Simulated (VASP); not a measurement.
## Te2W (r_r2.a): single point with PBEsol+D4

The system is Te2W (r_r2.a), a slab with vacuum.

```xyz
3
Lattice="3.4110 0.0000 0.0000 -1.7055 2.9540 0.0000 0.0000 0.0000 21.8400" Properties=species:S:1:pos:R:3 pbc="T T T"
Te    1.7055    0.9847    7.2383
Te    1.7055    0.9847   10.9221
W     0.0000    1.9693    9.0798
```

- Program: VASP 6.6.1
- Task: single point
- Functional: PBEsol
- Dispersion: D4
- Potentials or basis: VASP PAW PBE potentials, release 64 (Te, W_sv)
- Cutoff: 400 eV
- k mesh: 12 × 12 × 1
- Occupations: gaussian, width 0.04 eV
- Spin: no spin polarisation
- Dipole correction: yes
- Further INCAR settings: ALGO = Normal; EDIFF = 1e-06; NBANDS = 20; NELMDL = -8

* Largest force: 0.046 eV/Å
* Band gap on the k mesh: 1.27 eV, indirect (least direct gap 1.51 eV)
* Dispersion energy per atom: -0.239 eV

Forces on the atoms (eV/Å):
```
Te   0.000  0.000 -0.046
Te   0.000  0.000  0.036
W    0.000  0.000  0.011
```

Levels at points of the mesh, in eV from the valence-band top:
| k point | band 9 | band 10 | band 11 | band 12 | band 13 | band 14 | band 15 | band 16 | band 17 | band 18 |
| --- | --- | --- | --- | --- | --- | --- | --- | --- | --- | --- |
| (0.00, 0.00, 0.00) | -1.62 | -1.62 | -0.89 | -0.64 | -0.64 | 3.58 | 3.58 | 3.86 | 3.86 | 3.99 |
| (0.50, 0.00, 0.00) | -3.74 | -2.38 | -2.05 | -1.08 | -0.16 | 2.16 | 2.18 | 3.31 | 3.51 | 4.23 |

Wall time 68 s on 1 thread of Intel(R) Xeon(R) Platinum 8259CL CPU @ 2.50GHz (Skylake/Cascade Lake) (shared host), peak memory 0.28 GiB.

Caveat: the PAW data sets were made with another functional, which shifts forces and pressure a little; spin-orbit coupling is left out, which moves the levels of the heavy elements.
